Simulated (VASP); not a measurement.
# SiC in VASP: a series of runs, part 2 of 3

VASP 6.6.1.

### Step 3. Relaxation of the atoms, PBEsol (z stretched by +0.5 %, x and y held)

Input file INCAR:

```
PREC = Accurate ; ENCUT = 520
EDIFF = 1E-7 ; ISMEAR = 0
SIGMA = 0.01 ; LREAL = F
LASPH = T ; NELM = 120
ALGO = Normal ; ISIF = 2
LWAVE = F ; LCHARG = F
GGA = PS ; IBRION = 2
NSW = 50 ; EDIFFG = -0.002
GGA_COMPAT = F ; NELMIN = 4
```

Input file KPOINTS:

```
regular mesh
0
Gamma
  8 8 6
```

Input file POSCAR:

```
SiC
1.0
    3.0757714184      0.0000000000      0.0000000000
   -1.5378857092      2.6636961846      0.0000000000
    0.0000000000      0.0000000000      5.0727747299
Si C
2 2
Direct
    0.3333333333      0.6666666667      0.0045933970
    0.6666666667      0.3333333333      0.5045933970
    0.3333333333      0.6666666667      0.3804066030
    0.6666666667      0.3333333333      0.8804066030
```

Potentials or basis: VASP PAW PBE potentials, release 64 (Si, C).

On the command line:

```sh
cat potpaw_PBE.64/Si/POTCAR potpaw_PBE.64/C/POTCAR > POTCAR
mpirun -np 1 vasp_std > vasp.out
```

OUTCAR:

```text
PREC = Accurate
   ENCUT = 520
   EDIFF = 1E-7
   ISMEAR = 0
   LREAL = F
   LASPH = T
   NELM = 120
   ISIF = 2
   GGA = PS
   IBRION = 2
   NSW = 50
   EDIFFG = -0.002
   NELMIN = 4

 ion  position               nearest neighbor table
   1  0.333  0.667  0.005-   4 1.88   4 1.88   4 1.88   3 1.91   2 3.10   2 3.10   2 3.10   2 3.10
                             2 3.10   2 3.10
   2  0.667  0.333  0.505-   3 1.88   3 1.88   3 1.88   4 1.91   1 3.10   1 3.10   1 3.10   1 3.10
                             1 3.10   1 3.10
   3  0.333  0.667  0.380-   2 1.88   2 1.88   2 1.88   1 1.91
   4  0.667  0.333  0.880-   1 1.88   1 1.88   1 1.88   2 1.91

  LATTYP: Found a hexagonal cell.
 ALAT       =     3.0757714184
 C/A-ratio  =     1.6492690905

  Lattice vectors:

 A1 = (   3.0757714184,   0.0000000000,   0.0000000000)
 A2 = (  -1.5378857092,   2.6636961846,   0.0000000000)
 A3 = (   0.0000000000,   0.0000000000,   5.0727747299)

Analysis of symmetry for initial positions (statically):
=====================================================================
 Subroutine PRICEL returns:
 Original cell was already a primitive cell.

 Routine SETGRP: Setting up the symmetry group for a
 hexagonal supercell.

 Subroutine GETGRP returns: Found 12 space group operations
 (whereof  6 operations were pure point group operations)
 out of a pool of 24 trial point group operations.

The static configuration has the point symmetry C_3v.
 The point group associated with its full space group is C_6v.

Analysis of symmetry for dynamics (positions and initial velocities):
=====================================================================
 Subroutine PRICEL returns:
 Original cell was already a primitive cell.

 Routine SETGRP: Setting up the symmetry group for a
 hexagonal supercell.

 Subroutine GETGRP returns: Found 12 space group operations
 (whereof  6 operations were pure point group operations)
 out of a pool of 24 trial point group operations.

The dynamic configuration has the point symmetry C_3v.
 The point group associated with its full space group is C_6v.

 Subroutine INISYM returns: Found 12 space group operations
 (whereof  6 operations are pure point group operations),
 and found     1 'primitive' translations

----------------------------------------------------------------------------------------

                                     Primitive cell

  volume of cell :      41.5608

  direct lattice vectors                    reciprocal lattice vectors
     3.075771418  0.000000000  0.000000000     0.325121689  0.187709095  0.000000000
    -1.537885709  2.663696185  0.000000000     0.000000000  0.375418190  0.000000000
     0.000000000  0.000000000  5.072774730     0.000000000  0.000000000  0.197130772

  length of vectors
     3.075771418  3.075771418  5.072774730     0.375418190  0.375418190  0.197130772

  position of ions in fractional coordinates (direct lattice)
     0.333333333  0.666666667  0.004593397
     0.666666667  0.333333333  0.504593397
     0.333333333  0.666666667  0.380406603
     0.666666667  0.333333333  0.880406603

  ion indices of the primitive-cell ions
   primitive index   ion index
                 1           1
                 2           2
                 3           3
                 4           4

----------------------------------------------------------------------------------------

[... 59 lines left out ...]
 SYSTEM =  unknown system
   PREC   = accura    normal or accurate (medium, high low for compatibility)
   ISTART =      0    job   : 0-new  1-cont  2-samecut
   ICHARG =      2    charge: 1-file 2-atom 10-const
   ISPIN  =      1    spin polarized calculation?
   LNONCOLLINEAR =      F non collinear calculations
   LSORBIT =      F    spin-orbit coupling
   LASPH  =      T    aspherical Exc in radial PAW
   ENCUT  =  520.0 eV  38.22 Ry    6.18 a.u.   5.72  5.72  9.43*2*pi/ulx,y,z
   NELM   =    120;   NELMIN=  4; NELMDL= -5     # of ELM steps
   EDIFF  = 0.1E-06   stopping-criterion for ELM
   LREAL  =      F    real-space projection
   EDIFFG = -.2E-02   stopping-criterion for IOM
   NSW    =     50    number of steps for IOM
   IBRION =      2    ionic relax: 0-MD 1-quasi-New 2-CG
   NFREE  =      1    steps in history (QN), initial steepest desc. (CG)
   ISIF   =      2    stress and relaxation
   ISYM   =      2    0-nonsym 1-usesym 2-fastsym
   POTIM  = 0.5000    time-step for ionic-motion
   TEBEG  =    0.0;   TEEND  =   0.0 temperature during run
   PSTRESS=    0.0 pullay stress
   NELECT =      16.0000    total number of electrons
   NUPDOWN=      -1.0000    fix difference up-down
   EMIN   =  10.00;   EMAX   =-10.00  energy-range for DOS
   EFERMI =   0.00;   METHOD = LEGACY
   ISMEAR =     0;   SIGMA  =   0.01  broadening in eV -4-tet -1-fermi 0-gaus
   EFERMI_NEDOS =   21; number of points for ismear=-14 and -15
   IALGO  =     38    algorithm
   IMIX   =      4    mixing-type and parameters
     AMIX     =   0.40;   BMIX     =  1.00
     AMIX_MAG =   1.60;   BMIX_MAG =  1.00
  volume/ion in A,a.u.               =      10.39        70.12
  Fermi-wavevector in a.u.,A,eV,Ry     =   1.190931  2.250534 19.297380  1.418317
  Thomas-Fermi vector in A             =   2.327005
   LORBIT       =      0    0 simple, 1 ext, 2 COOP (PROOUT), +10 PAW based schemes
   GGA     = PS    functional components
   LHFCALC =     F    Hartree Fock is set to
   AEXX    =    0.0000 exact exchange contribution
   IVDW    =     0    specifies the selected vdW correction
   LEPSILON=     F    determine dielectric tensor
   LRPA    =     F    only Hartree local field effects (RPA)
 conjugate gradient relaxation of ions
 non-spin polarized calculation
 Gauss-broadening in eV      SIGMA  =   0.01
  energy-cutoff  :      520.00
  volume of cell :       41.56
 maximum number of plane-waves:      1136
 NGX is ok and might be reduce to    24

--------------------------------------- Ionic step        1  -------------------------------------------

 number of electron      16.0000000 magnetization

 Free energy of the ion-electron system (eV)
  ---------------------------------------------------
  ext. energy  EPLUGINS =         0.00000000
  ---------------------------------------------------
  free energy    TOTEN  =       -31.81954708 eV

  energy without entropy =      -31.81954708  energy(sigma->0) =      -31.81954708

------------------------ aborting loop because EDIFF is reached ----------------------------------------

  FORCE on cell =-STRESS in cart. coord.  units (eV):
  Direction    XX          YY          ZZ          XY          YZ          ZX
  --------------------------------------------------------------------------------------
  -------------------------------------------------------------------------------------
  Total        0.0594339      0.0594339     -0.6550677      0.0000000      0.0000000      0.0000000
  in kB        2.2911870      2.2911870    -25.2529708      0.0000000      0.0000000      0.0000000
  external PRESSURE =      -6.8901989 kB  Pullay stress =       0.0000000 kB
[... 63 lines left out ...]
--------------------------------------- Ionic step        3  -------------------------------------------

 number of electron      16.0000000 magnetization

 Free energy of the ion-electron system (eV)
  ---------------------------------------------------
  ext. energy  EPLUGINS =         0.00000000
  ---------------------------------------------------
  free energy    TOTEN  =       -31.81967135 eV

  energy without entropy =      -31.81967135  energy(sigma->0) =      -31.81967135

 E-fermi :   8.2845     XC(G=0): -11.4792

 val. band max:        8.1685348656   @ k =   0.0000   0.0000   0.0000
 cond. band min:      10.5110451859   @ k =   0.3750   0.2500   0.0000
 fundamental gap:      2.3425103202
 Fermi energy:         8.2845479092

 k-point     1 :       0.0000    0.0000    0.0000
  band No.  band energies     occupation
      1      -7.3966      2.00000
      2      -3.8471      2.00000
      3      -0.5967      2.00000
      4       6.8710      2.00000
      5       6.8710      2.00000
      6       8.0073      2.00000
      7       8.1685      2.00000
      8       8.1685      2.00000
      9      12.9355      0.00000
     10      14.1790      0.00000
     11      14.7625      0.00000
     12      14.7625      0.00000
[... 331 lines left out ...]
 k-point    24 :       0.3750    0.0000    0.3333
  band No.  band energies     occupation
      1      -4.5999      2.00000
      2      -3.2957      2.00000
      3       0.5761      2.00000
      4       1.8199      2.00000
      5       4.0709      2.00000
      6       5.4609      2.00000
      7       6.3428      2.00000
      8       6.4538      2.00000
      9      11.1697      0.00000
     10      12.0137      0.00000
     11      13.7536      0.00000
     12      15.2857      0.00000

 [... further k-points ...]
[... 5 lines left out ...]
  --------------------------------------------------------------------------------------
  -------------------------------------------------------------------------------------
  Total        0.0318143      0.0318143     -0.6075246      0.0000000     -0.0000000      0.0000000
  in kB        1.2264454      1.2264454    -23.4201728      0.0000000     -0.0000000      0.0000000
  external PRESSURE =      -6.9890940 kB  Pullay stress =       0.0000000 kB
[... 19 lines left out ...]
  FREE ENERGIE OF THE ION-ELECTRON SYSTEM (eV)
  ---------------------------------------------------
  free  energy   TOTEN  =       -31.8196713485 eV

  energy  without entropy=      -31.8196713485  energy(sigma->0) =      -31.81967135

 reached required accuracy - stopping structural energy minimisation
```

OSZICAR:

```text
N       E                     dE             d eps       ncg     rms          rms(c)
DAV:   1     0.334907316194E+02    0.33491E+02   -0.73928E+03   960   0.119E+03
DAV:   2    -0.324350106732E+02   -0.65926E+02   -0.60116E+02  1392   0.190E+02
[... 20 lines left out ...]
       N       E                     dE             d eps       ncg     rms          rms(c)
DAV:   1    -0.318196723670E+02   -0.60868E-04   -0.46841E-03  1004   0.606E-01    0.185E-02
DAV:   2    -0.318196740547E+02   -0.16877E-05   -0.68805E-05  1232   0.696E-02    0.938E-03
DAV:   3    -0.318196713251E+02    0.27297E-05   -0.45215E-06  1144   0.202E-02    0.269E-03
DAV:   4    -0.318196713537E+02   -0.28611E-07   -0.15982E-06  1184   0.905E-03    0.153E-03
DAV:   5    -0.318196713485E+02    0.51941E-08   -0.55900E-08   592   0.220E-03
   3 F= -.31819671E+02 E0= -.31819671E+02  d E =-.124268E-03
```

CONTCAR:

```text
SiC
   1.00000000000000
     3.0757714184000000    0.0000000000000000    0.0000000000000000
    -1.5378857092000000    2.6636961846000000    0.0000000000000000
     0.0000000000000000    0.0000000000000000    5.0727747298999999
  Si              C
     2     2
Direct
     0.3333333332999970    0.6666666667000030    0.0048555705159826
     0.6666666667000030    0.3333333332999970    0.5048555705159826
     0.3333333332999970    0.6666666667000030    0.3801444294840154
     0.6666666667000030    0.3333333332999970    0.8801444294840154

  0.00000000E+00  0.00000000E+00  0.00000000E+00
  0.00000000E+00  0.00000000E+00  0.00000000E+00
  0.00000000E+00  0.00000000E+00  0.00000000E+00
  0.00000000E+00  0.00000000E+00  0.00000000E+00
```

Wall time 36 s (1 thread of Intel Xeon 8259CL, shared host); peak memory 0.16 GiB.

What came out:

```
Free energy               : -31.8197 eV
Energy gained by relaxing : 0.0 meV/atom
Ionic steps               : 3
Pressure after relaxing   : -0.7 GPa
Band gap on the k mesh    : 2.34 eV (least direct gap 3.88 eV)
```

Step by step:
| step | energy change (eV) | largest force (eV/Å) | pressure (GPa) |
| --- | --- | --- | --- |
| 1 | 0.0000 | 0.0466 | -0.69 |
| 2 | -0.0001 | 0.0326 | -0.70 |
| 3 | -0.0001 | 0.0000 | -0.70 |

Final structure:
```
Si C
1.0
     3.07577    0.00000    0.00000
    -1.53789    2.66370    0.00000
     0.00000    0.00000    5.07277
Si C
2 2
Cartesian
  0.0000 1.7758 0.0246
  1.5379 0.8879 2.5610
  0.0000 1.7758 1.9284
  1.5379 0.8879 4.4648
```

Caveat: the cell differs from its parent crystal (z stretched by +0.5 %, x and y held); the PAW data sets were made with another functional, which shifts forces and pressure a little.

### Step 4. Relaxation of the atoms, PBEsol (equal xy, yz and zx engineering shears of -0.5 %)

Input file INCAR:

```
SYSTEM = SiC
ALGO = Normal
EDIFF = 1E-6
EDIFFG = -0.002
ENCUT = 520
GGA = PS
IBRION = 2
ISIF = 2
ISMEAR = 0
LASPH = .TRUE.
LCHARG = .FALSE.
LREAL = .FALSE.
LWAVE = .FALSE.
NELM = 60
NSW = 50
PREC = Accurate
SIGMA = 0.01
```

Input file KPOINTS:

```
k-points
0
G
  8 8 6
  0 0 0
```

Input file POSCAR:

```
SiC
1.0
    3.0757714184     -0.0076894286     -0.0076894286
   -1.5445449497      2.6675408989     -0.0028145262
   -0.0126188426     -0.0126188426      5.0475370447
Si C
2 2
Direct
    0.3333333333      0.6666666667      0.0045933970
    0.6666666667      0.3333333333      0.5045933970
    0.3333333333      0.6666666667      0.3804066030
    0.6666666667      0.3333333333      0.8804066030
```

Potentials or basis: VASP PAW PBE potentials, release 64 (Si, C).

On the command line:

```sh
cat potpaw_PBE.64/Si/POTCAR potpaw_PBE.64/C/POTCAR > POTCAR
mpirun -np 1 vasp_std > vasp.out
```

OUTCAR:

```text
SYSTEM = SiC
   EDIFF = 1E-6
   EDIFFG = -0.002
   ENCUT = 520
   GGA = PS
   IBRION = 2
   ISIF = 2
   ISMEAR = 0
   LASPH = .TRUE.
   LREAL = .FALSE.
   NELM = 60
   NSW = 50
   PREC = Accurate

 ion  position               nearest neighbor table
   1  0.333  0.667  0.005-   4 1.88   4 1.89   4 1.89   3 1.90   2 3.07   2 3.08   2 3.09   2 3.09
                             2 3.09   2 3.09
   2  0.667  0.333  0.505-   3 1.88   3 1.88   3 1.89   4 1.90   1 3.07   1 3.08   1 3.09   1 3.09
                             1 3.09   1 3.09
   3  0.333  0.667  0.380-   2 1.88   2 1.88   2 1.89   1 1.90
   4  0.667  0.333  0.880-   1 1.88   1 1.89   1 1.89   2 1.90

  LATTYP: Found a triclinic cell.
 ALAT       =     3.0691325608
 B/A-ratio  =     1.0021693690
 C/A-ratio  =     1.6446238446
 COS(alpha) =     0.0049936876
 COS(beta)  =     0.0068363025
 COS(gamma) =     0.4967506424

  Lattice vectors:

 A1 = (   1.5312264687,   2.6598514703,  -0.0105039548)
 A2 = (   3.0757714184,  -0.0076894286,  -0.0076894286)
 A3 = (   0.0126188426,   0.0126188426,  -5.0475370447)

Analysis of symmetry for initial positions (statically):
=====================================================================
 Subroutine PRICEL returns:
 Original cell was already a primitive cell.

 Routine SETGRP: Setting up the symmetry group for a
 triclinic supercell.

 Subroutine GETGRP returns: Found  1 space group operations
 (whereof  1 operations were pure point group operations)
 out of a pool of  2 trial point group operations.

The static configuration has the point symmetry C_1 .

Analysis of symmetry for dynamics (positions and initial velocities):
=====================================================================
 Subroutine PRICEL returns:
 Original cell was already a primitive cell.

[... 157 lines left out ...]
  ---------------------------------------------------
  free energy    TOTEN  =       -31.81906973 eV

  energy without entropy =      -31.81906973  energy(sigma->0) =      -31.81906973

------------------------ aborting loop because EDIFF is reached ----------------------------------------

  FORCE on cell =-STRESS in cart. coord.  units (eV):
  Direction    XX          YY          ZZ          XY          YZ          ZX
  --------------------------------------------------------------------------------------
  -------------------------------------------------------------------------------------
  Total        0.1061675      0.1065562      0.0976639      0.3030400      0.2122128      0.2122269
  in kB        4.1133149      4.1283745      3.7838567     11.7408747      8.2218956      8.2224450
  external PRESSURE =       4.0085154 kB  Pullay stress =       0.0000000 kB
[... 95 lines left out ...]
  FREE ENERGIE OF THE ION-ELECTRON SYSTEM (eV)
  ---------------------------------------------------
  free  energy   TOTEN  =       -31.8192845388 eV

  energy  without entropy=      -31.8192845388  energy(sigma->0) =      -31.81928454

[... ionic steps 4 to 7 ...]

--------------------------------------- Ionic step        8  -------------------------------------------

 number of electron      15.9999999 magnetization

------------------------ aborting loop because EDIFF is reached ----------------------------------------
[... 71 lines left out ...]
--------------------------------------- Ionic step       10  -------------------------------------------

 number of electron      15.9999999 magnetization

 Free energy of the ion-electron system (eV)
  ---------------------------------------------------
  ext. energy  EPLUGINS =         0.00000000
  ---------------------------------------------------
  free energy    TOTEN  =       -31.81929386 eV

  energy without entropy =      -31.81929386  energy(sigma->0) =      -31.81929386

 E-fermi :   8.3515     XC(G=0): -11.5003

 val. band max:        8.2398049006   @ k =   0.0000   0.0000   0.0000
 cond. band min:      10.5750502787   @ k =   0.3750   0.2500  -0.0000
 fundamental gap:      2.3352453781
 Fermi energy:         8.3515440390

 k-point     1 :       0.0000    0.0000    0.0000
  band No.  band energies     occupation
      1      -7.3801      2.00000
      2      -3.7745      2.00000
      3      -0.5525      2.00000
      4       6.8606      2.00000
      5       6.9190      2.00000
      6       8.0935      2.00000
      7       8.1905      2.00000
      8       8.2398      2.00000
      9      12.9516      0.00000
     10      14.3633      0.00000
     11      14.7701      0.00000
     12      14.8472      0.00000
[... 331 lines left out ...]
 k-point    24 :       0.2500    0.3750   -0.0000
  band No.  band energies     occupation
      1      -3.3259      2.00000
      2      -2.5175      2.00000
      3       1.1628      2.00000
      4       2.0801      2.00000
      5       2.1903      2.00000
      6       3.6198      2.00000
      7       4.5802      2.00000
      8       4.7364      2.00000
      9      10.5843      0.00000
     10      15.1665      0.00000
     11      16.4435      0.00000
     12      17.4912      0.00000

 [... further k-points ...]
[... 5 lines left out ...]
  --------------------------------------------------------------------------------------
  -------------------------------------------------------------------------------------
  Total        0.1024147      0.1047031      0.0959511      0.2530156      0.1922063      0.1922058
  in kB        3.9679179      4.0565788      3.7174965      9.8027470      7.4467734      7.4467539
  external PRESSURE =       3.9139977 kB  Pullay stress =       0.0000000 kB
[... 19 lines left out ...]
  FREE ENERGIE OF THE ION-ELECTRON SYSTEM (eV)
  ---------------------------------------------------
  free  energy   TOTEN  =       -31.8192938590 eV

  energy  without entropy=      -31.8192938590  energy(sigma->0) =      -31.81929386

 reached required accuracy - stopping structural energy minimisation
```

CONTCAR:

```text
SiC
   1.00000000000000
     3.0757714184000000   -0.0076894286000000   -0.0076894286000000
    -1.5445449496999999    2.6675408989000000   -0.0028145262000000
    -0.0126188426000000   -0.0126188426000000    5.0475370447000003
  Si              C
     2     2
Direct
     0.3338179007154583    0.6669710541449009    0.0045950677575177
     0.6670018364333407    0.3336288864459234    0.5045933566823564
     0.3336963871211662    0.6663704280155109    0.3804089340842504
     0.6654838757300348    0.3330296313936645    0.8804026414758717

  0.00000000E+00  0.00000000E+00  0.00000000E+00
  0.00000000E+00  0.00000000E+00  0.00000000E+00
  0.00000000E+00  0.00000000E+00  0.00000000E+00
  0.00000000E+00  0.00000000E+00  0.00000000E+00
```

Run time: 5.1 min. Hardware: 1 thread of Intel Xeon Platinum 8259CL at 2.50GHz (Skylake/Cascade Lake), shared host; peak memory 0.22 GiB.

Results:

* Free energy: -31.8193 eV
* Energy gained by relaxing: 0.1 meV/atom
* Ionic steps: 10
* Pressure after relaxing: 0.4 GPa
* Band gap on the k mesh: 2.34 eV (least direct gap 3.83 eV)

Step by step:
| step | energy change (eV) | largest force (eV/Å) | pressure (GPa) |
| --- | --- | --- | --- |
| 1 | 0.0000 | 0.0866 | 0.40 |
| 2 | -0.0001 | 0.0705 | 0.39 |
| 3 | -0.0002 | 0.0088 | 0.39 |
| 4 | -0.0002 | 0.0086 | 0.39 |
| 5 | -0.0002 | 0.0061 | 0.39 |
| 6 | -0.0002 | 0.0095 | 0.39 |
| 7 | -0.0002 | 0.0068 | 0.39 |
| 8 | -0.0002 | 0.0028 | 0.39 |
| 9 | -0.0002 | 0.0027 | 0.39 |
| 10 | -0.0002 | 0.0007 | 0.39 |

Final structure:
```
CELL_PARAMETERS angstrom
3.07577 -0.00769 -0.00769
-1.54454 2.66754 -0.00281
-0.01262 -0.01262 5.04754
ATOMIC_POSITIONS crystal
Si 0.33382 0.66697 0.00460
Si 0.66700 0.33363 0.50459
C 0.33370 0.66637 0.38041
C 0.66548 0.33303 0.88040
```

Caveat: the cell differs from its parent crystal (equal xy, yz and zx engineering shears of -0.5 %); the PAW data sets were made with another functional, which shifts forces and pressure a little. A k mesh can miss the band edges.

[end of part 2 of 3]
